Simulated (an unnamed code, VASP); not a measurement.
## One calculation of Al24H3NO36, two programs

```
Al O N H
1.0
     9.51800    0.00000    0.00000
    -4.75900    8.24283    0.00000
     0.00000    0.00000   21.50635
Al O N H
24 36 1 3
Direct
  0.00000 0.00000 0.21692
  0.33562 0.16793 0.30348
  0.99799 0.99918 0.35550
  0.33333 0.16667 0.11625
  0.16667 0.33333 0.19418
  0.16821 0.33576 0.31680
  0.00000 0.50000 0.21692
  0.33435 0.66494 0.30532
  0.99900 0.49994 0.35925
  0.33333 0.66667 0.11625
  0.16667 0.83333 0.19418
  0.16637 0.83332 0.31789
  0.50000 0.00000 0.21692
  0.83290 0.16707 0.30596
  0.50051 0.00036 0.35930
  0.83333 0.16667 0.11625
  0.66667 0.33333 0.19418
  0.66452 0.33485 0.31727
  0.50000 0.50000 0.21692
  0.82906 0.66478 0.30517
  0.50604 0.50671 0.38247
  0.83333 0.66667 0.11625
  0.66667 0.83333 0.19418
  0.66425 0.82980 0.31722
  0.15312 0.00000 0.15521
  0.00000 0.15312 0.15521
  0.34688 0.34688 0.15521
  0.49380 0.17544 0.35898
  0.32943 0.32462 0.35892
  0.18106 0.00800 0.35830
  0.01006 0.33528 0.25872
  0.16490 0.17585 0.25866
  0.32058 0.48667 0.25713
  0.15312 0.50000 0.15521
  0.00000 0.65312 0.15521
  0.34688 0.84688 0.15521
  0.49379 0.67123 0.35726
  0.32486 0.81963 0.35887
  0.17995 0.50491 0.35940
  0.01078 0.83634 0.25915
  0.16423 0.67578 0.25870
  0.32371 0.98812 0.25822
  0.65312 0.00000 0.15521
  0.50000 0.15312 0.15521
  0.84688 0.34688 0.15521
  0.99738 0.17731 0.35894
  0.82269 0.31976 0.35904
  0.68029 0.00369 0.35896
  0.51140 0.33270 0.25659
  0.66418 0.17487 0.25887
  0.82394 0.48878 0.25829
  0.65312 0.50000 0.15521
  0.50000 0.65312 0.15521
  0.84688 0.84688 0.15521
  0.99378 0.67549 0.35893
  0.82261 0.81813 0.35936
  0.67614 0.50507 0.35719
  0.51119 0.83559 0.25830
  0.66683 0.67951 0.25632
  0.82658 0.99036 0.25947
  0.49743 0.49558 0.47171
  0.41322 0.34410 0.45527
  0.42389 0.52964 0.49131
  0.59945 0.55106 0.49113
```

Alike in both runs: task single point; functional PBE; dispersion D3(BJ); k mesh 1 × 1 × 1; occupations gaussian, width 0.03 eV; no spin polarisation.

```csv
,VASP,unnamed code
version,VASP 6.6.1,unnamed code
potentials or method,"VASP PAW PBE potentials, release 64 (Al, O, N, H)","scalar-relativistic, plane waves, PAW"
plane-wave cutoff (eV),520,420
valence electrons in the cell,296,296
```

VASP gave:

- rms of the force components (eV/Å): 1.369

Task: What did the unnamed code give for the same quantities?

Result: rms of the force components (eV/Å): 1.372.

Run times:

|  | VASP | unnamed code |
| --- | --- | --- |
| wall time | not given | 1.7 s |
| run on | 1 core | 4 threads |
| processor | virtual AMD Turin | AMD EPYC 7R13 (Zen 3) |
| GPUs | none | 1 NVIDIA H100 GPU |
| launch command | `mpirun -np 1 vasp_gam > vasp.out` | not recorded |

Each time is that of a single run on a shared host, so it is rough. A run may also have computed things that aren't shown. The unnamed code was a development build. These times show the scale of the cost.
